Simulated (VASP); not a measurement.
# BAs in VASP: single point with PBE

Aim: the single point of BAs with PBE.

Program: VASP 6.6.1. These are calculated values, not measurements. Logs are shortened: lines on timing, memory, paths and dates and some standing lists are left out, and cuts for length are marked.

## (1) The cell of the first run

The cell holds a slab with vacuum, 2 atoms: a = 3.387 Å, b = 3.387 Å, c = 21.060 Å, α = 90.00°, β = 90.00°, γ = 120.00°.

## (2) Single point, PBE

The input, INCAR:

```
SYSTEM = BAs
PREC = Accurate
ENCUT = 420
EDIFF = 1E-6
ISMEAR = 0
SIGMA = 0.04
LREAL = .False.
LASPH = .True.
NELM = 120
ALGO = Normal
ISIF = 2
LWAVE = .False.
LCHARG = .False.
LDIPOL = .True.
IDIPOL = 3
DIPOL = 0.5 0.5 0.649
GGA = PE
NBANDS = 11
GGA_COMPAT = .False.
NELMDL = -8
```

The input, KPOINTS:

```
regular mesh
0
Gamma
  12 12 1
  0 0 0
```

The input, POSCAR:

```
BAs
1.0
    3.3872458982      0.0000000000      0.0000000000
   -1.6936229491      2.9334409967      0.0000000000
    0.0000000000      0.0000000000     21.0600000000
B As
1 1
Direct
    0.3333333333      0.6666666667      0.6492616897
    0.0000000000      0.0000000000      0.6488043103
```

Potentials or basis: VASP PAW PBE potentials, release 64 (B, As).

The run is started by

```sh
> cat potpaw_PBE.64/B/POTCAR potpaw_PBE.64/As/POTCAR > POTCAR
> mpirun -np 1 vasp_std > vasp.out
```

OUTCAR:

```text
SYSTEM = BAs
   PREC = Accurate
   ENCUT = 420
   EDIFF = 1E-6
   ISMEAR = 0
   LREAL = .False.
   LASPH = .True.
   NELM = 120
   ISIF = 2
   GGA = PE
   NELMDL = -8

 ion  position               nearest neighbor table
   1  0.333  0.667  0.649-   2 1.96   2 1.96   2 1.96
   2  0.000  0.000  0.649-   1 1.96   1 1.96   1 1.96

  LATTYP: Found a hexagonal cell.
 ALAT       =     3.3872458982
 C/A-ratio  =     6.2174405499

  Lattice vectors:

 A1 = (   3.3872458982,   0.0000000000,   0.0000000000)
 A2 = (  -1.6936229491,   2.9334409967,   0.0000000000)
 A3 = (   0.0000000000,   0.0000000000,  21.0600000000)

Analysis of symmetry for initial positions (statically):
=====================================================================
 Subroutine PRICEL returns:
 Original cell was already a primitive cell.

 Routine SETGRP: Setting up the symmetry group for a
 hexagonal supercell.

 Subroutine GETGRP returns: Found  6 space group operations
 (whereof  6 operations were pure point group operations)
 out of a pool of 24 trial point group operations.

The static configuration has the point symmetry C_3v.

Analysis of symmetry for dynamics (positions and initial velocities):
=====================================================================
 Subroutine PRICEL returns:
 Original cell was already a primitive cell.

 Routine SETGRP: Setting up the symmetry group for a
 hexagonal supercell.

 Subroutine GETGRP returns: Found  6 space group operations
 (whereof  6 operations were pure point group operations)
 out of a pool of 24 trial point group operations.

The dynamic configuration has the point symmetry C_3v.

 Subroutine INISYM returns: Found  6 space group operations
 (whereof  6 operations are pure point group operations),
 and found     1 'primitive' translations

----------------------------------------------------------------------------------------

                                     Primitive cell

  volume of cell :     209.2582

  direct lattice vectors                    reciprocal lattice vectors
     3.387245898  0.000000000  0.000000000     0.295225097  0.170448289  0.000000000
    -1.693622949  2.933440997  0.000000000     0.000000000  0.340896579  0.000000000
     0.000000000  0.000000000 21.060000000     0.000000000  0.000000000  0.047483381

  length of vectors
     3.387245898  3.387245898 21.060000000     0.340896579  0.340896579  0.047483381

  position of ions in fractional coordinates (direct lattice)
     0.333333333  0.666666667  0.649261690
     0.000000000  0.000000000  0.648804310

  ion indices of the primitive-cell ions
   primitive index   ion index
                 1           1
                 2           2

----------------------------------------------------------------------------------------

 KPOINTS: regular mesh

Automatic generation of k-mesh.
 Grid dimensions read from file:
 generate k-points for:   12   12    1

 Generating k-lattice:

  Cartesian coordinates                     Fractional coordinates (reciprocal lattice)
     0.024602091  0.014204024  0.000000000     0.083333333  0.000000000  0.000000000
     0.000000000  0.028408048  0.000000000     0.000000000  0.083333333  0.000000000
     0.000000000  0.000000000  0.047483381     0.000000000  0.000000000  1.000000000

  Length of vectors
     0.028408048  0.028408048  0.047483381

  Shift w.r.t. Gamma in fractional coordinates (k-lattice)
     0.000000000  0.000000000  0.000000000

 Subroutine IBZKPT returns following result:
 ===========================================

 Found     19 irreducible k-points:

 Following reciprocal coordinates:
            Coordinates               Weight
  0.000000  0.000000  0.000000      1.000000
  0.083333 -0.000000  0.000000      6.000000
  0.166667 -0.000000  0.000000      6.000000
  0.250000 -0.000000  0.000000      6.000000
  0.333333 -0.000000  0.000000      6.000000
  0.416667 -0.000000  0.000000      6.000000
[... 11 lines left out ...]
  0.333333  0.250000  0.000000     12.000000
  0.333333  0.333333  0.000000      2.000000
   k-points           NKPTS =     19   k-points in BZ     NKDIM =     19   number of bands    NBANDS=     11
   number of dos      NEDOS =    301   number of ions     NIONS =      2
   total plane-waves  NPLWV =  82944
   dimension x,y,z NGX =    24 NGY =   24 NGZ =  144
   dimension x,y,z NGXF=    48 NGYF=   48 NGZF=  288
   ions per type =               1   1
   NGX,Y,Z   is equivalent  to a cutoff of  11.78, 11.78, 11.37 a.u.
   NGXF,Y,Z  is equivalent  to a cutoff of  23.56, 23.56, 22.73 a.u.
 SYSTEM =  BAs
   PREC   = accura    normal or accurate (medium, high low for compatibility)
   ISTART =      0    job   : 0-new  1-cont  2-samecut
   ICHARG =      2    charge: 1-file 2-atom 10-const
   ISPIN  =      1    spin polarized calculation?
   LNONCOLLINEAR =      F non collinear calculations
   LSORBIT =      F    spin-orbit coupling
   LASPH  =      T    aspherical Exc in radial PAW
   ENCUT  =  420.0 eV  30.87 Ry    5.56 a.u.   5.66  5.66 35.19*2*pi/ulx,y,z
   NELM   =    120;   NELMIN=  2; NELMDL= -8     # of ELM steps
   EDIFF  = 0.1E-05   stopping-criterion for ELM
   LREAL  =      F    real-space projection
   EDIFFG = 0.1E-04   stopping-criterion for IOM
   NSW    =      0    number of steps for IOM
   IBRION =     -1    ionic relax: 0-MD 1-quasi-New 2-CG
   NFREE  =      0    steps in history (QN), initial steepest desc. (CG)
   ISIF   =      2    stress and relaxation
   ISYM   =      2    0-nonsym 1-usesym 2-fastsym
   POTIM  = 0.5000    time-step for ionic-motion
   TEBEG  =    0.0;   TEEND  =   0.0 temperature during run
   PSTRESS=    0.0 pullay stress
   NELECT =       8.0000    total number of electrons
   NUPDOWN=      -1.0000    fix difference up-down
   EMIN   =  10.00;   EMAX   =-10.00  energy-range for DOS
   EFERMI =   0.00;   METHOD = LEGACY
   ISMEAR =     0;   SIGMA  =   0.04  broadening in eV -4-tet -1-fermi 0-gaus
   EFERMI_NEDOS =   21; number of points for ismear=-14 and -15
   IALGO  =     38    algorithm
   IMIX   =      4    mixing-type and parameters
     AMIX     =   0.40;   BMIX     =  1.00
     AMIX_MAG =   1.60;   BMIX_MAG =  1.00
  volume/ion in A,a.u.               =     104.63       706.07
  Fermi-wavevector in a.u.,A,eV,Ry     =   0.551498  1.042180  4.138214  0.304150
  Thomas-Fermi vector in A             =   1.583529
   LORBIT       =      0    0 simple, 1 ext, 2 COOP (PROOUT), +10 PAW based schemes
   GGA     = PE    functional components
   LHFCALC =     F    Hartree Fock is set to
   AEXX    =    0.0000 exact exchange contribution
   IVDW    =     0    specifies the selected vdW correction
   LEPSILON=     F    determine dielectric tensor
   LRPA    =     F    only Hartree local field effects (RPA)
 non-spin polarized calculation
 Gauss-broadening in eV      SIGMA  =   0.04
  energy-cutoff  :      420.00
  volume of cell :      209.26
 maximum number of plane-waves:      4113
 NGX is ok and might be reduce to    24
   NGX = 11   NGY = 11   NGZ = 71

 dipolmoment           0.000000      0.000000     -0.000001 electrons x Angstroem

 number of electron       7.9999999 magnetization

 dipolmoment           0.000000      0.000000      0.000423 electrons x Angstroem

 Free energy of the ion-electron system (eV)
  ---------------------------------------------------
  ext. energy  EPLUGINS =         0.00000000
  ---------------------------------------------------
  free energy    TOTEN  =       -10.64298171 eV

  energy without entropy =      -10.64298171  energy(sigma->0) =      -10.64298171

 E-fermi :  -3.3026     XC(G=0):  -2.0639

 val. band max:       -3.5124233491   @ k =   0.3333   0.3333   0.0000
 cond. band min:      -2.7614177394   @ k =   0.3333   0.3333   0.0000
 fundamental gap:      0.7510056098
 Fermi energy:        -3.3026464574

 k-point     1 :       0.0000    0.0000    0.0000
  band No.  band energies     occupation
      1     -17.3136      2.00000
      2      -7.4245      2.00000
      3      -5.0438      2.00000
      4      -5.0438      2.00000
      5       0.0840      0.00000
      6       0.2726      0.00000
      7       1.1515      0.00000
      8       1.2902      0.00000
      9       1.2902      0.00000
     10       1.4646      0.00000
     11       2.3761      0.00000

 k-point     2 :       0.0833   -0.0000    0.0000
  band No.  band energies     occupation
      1     -17.2177      2.00000
      2      -7.3160      2.00000
      3      -5.6788      2.00000
      4      -5.2531      2.00000
      5       0.2196      0.00000
      6       0.4207      0.00000
      7       1.2684      0.00000
      8       1.5389      0.00000
      9       1.5988      0.00000
     10       1.7090      0.00000
     11       2.4887      0.00000

 k-point     3 :       0.1667   -0.0000    0.0000
  band No.  band energies     occupation
      1     -16.9333      2.00000
      2      -7.0561      2.00000
      3      -6.9936      2.00000
      4      -5.7383      2.00000
      5       0.1171      0.00000
      6       0.6156      0.00000
      7       1.6082      0.00000
      8       1.9455      0.00000
      9       2.5117      0.00000
     10       2.7020      0.00000
     11       2.8167      0.00000
[... 197 lines left out ...]
 k-point    18 :       0.3333    0.2500    0.0000
  band No.  band energies     occupation
      1     -14.6058      2.00000
      2     -11.3434      2.00000
      3      -9.1194      2.00000
      4      -3.9994      2.00000
      5      -2.2951      0.00000
      6       2.3948      0.00000
      7       3.1771      0.00000
      8       4.2265      0.00000
      9       5.0075      0.00000
     10       5.7388      0.00000
     11       5.9396      0.00000

 k-point    19 :       0.3333    0.3333    0.0000
  band No.  band energies     occupation
      1     -14.4255      2.00000
      2     -11.4034      2.00000
      3      -9.4844      2.00000
      4      -3.5124      2.00000
      5      -2.7614      0.00000
      6       2.8872      0.00000
      7       3.0641      0.00000
      8       4.9312      0.00000
      9       5.5999      0.00000
     10       5.9703      0.00000
     11       6.3577      0.00000

------------------------ aborting loop because EDIFF is reached ----------------------------------------

 vacuum level on the upper side and lower side of the slab       (xc-potential included)        -0.179        -0.184

  FORCE on cell =-STRESS in cart. coord.  units (eV):
  Direction    XX          YY          ZZ          XY          YZ          ZX
  --------------------------------------------------------------------------------------
  -------------------------------------------------------------------------------------
  Total        0.1019436      0.1019436     -0.0061039      0.0000000      0.0000000      0.0000000
  in kB        0.7805273      0.7805273     -0.0467346      0.0000000      0.0000000      0.0000000
  external PRESSURE =       0.5047733 kB  Pullay stress =       0.0000000 kB

 VOLUME and BASIS-vectors are now :
 -----------------------------------------------------------------------------
  energy-cutoff  :      420.00
  volume of cell :      209.26
      direct lattice vectors                 reciprocal lattice vectors
     3.387245898  0.000000000  0.000000000     0.295225097  0.170448289  0.000000000
    -1.693622949  2.933440997  0.000000000     0.000000000  0.340896579  0.000000000
     0.000000000  0.000000000 21.060000000     0.000000000  0.000000000  0.047483381

 POSITION                                       TOTAL-FORCE (eV/Angst)
 -----------------------------------------------------------------------------------
     -0.00000      1.95563     13.67345        -0.000000     -0.000000     -0.011183
      0.00000      0.00000     13.66382         0.000000      0.000000      0.011183
 -----------------------------------------------------------------------------------
    total drift:                               -0.000001      0.000000      0.000094

  FREE ENERGIE OF THE ION-ELECTRON SYSTEM (eV)
  ---------------------------------------------------
  free  energy   TOTEN  =       -10.6429817142 eV

  energy  without entropy=      -10.6429817142  energy(sigma->0) =      -10.64298171

 vacuum level on the upper side and lower side of the slab         1.231         1.224
```

Run time: 42 s. Hardware: 1 thread of Intel Xeon Platinum 8488C (Sapphire Rapids), shared host; peak memory 0.26 GiB.

Results:

```yaml
Free_energy: -10.6430 eV
Largest_force: 0.011 eV/Å
Band_gap_on_the_k_mesh: 0.75 eV
```

Forces in eV/Å, atoms in the order of the input:
```
B    0.000  0.000 -0.011
As   0.000  0.000  0.011
```
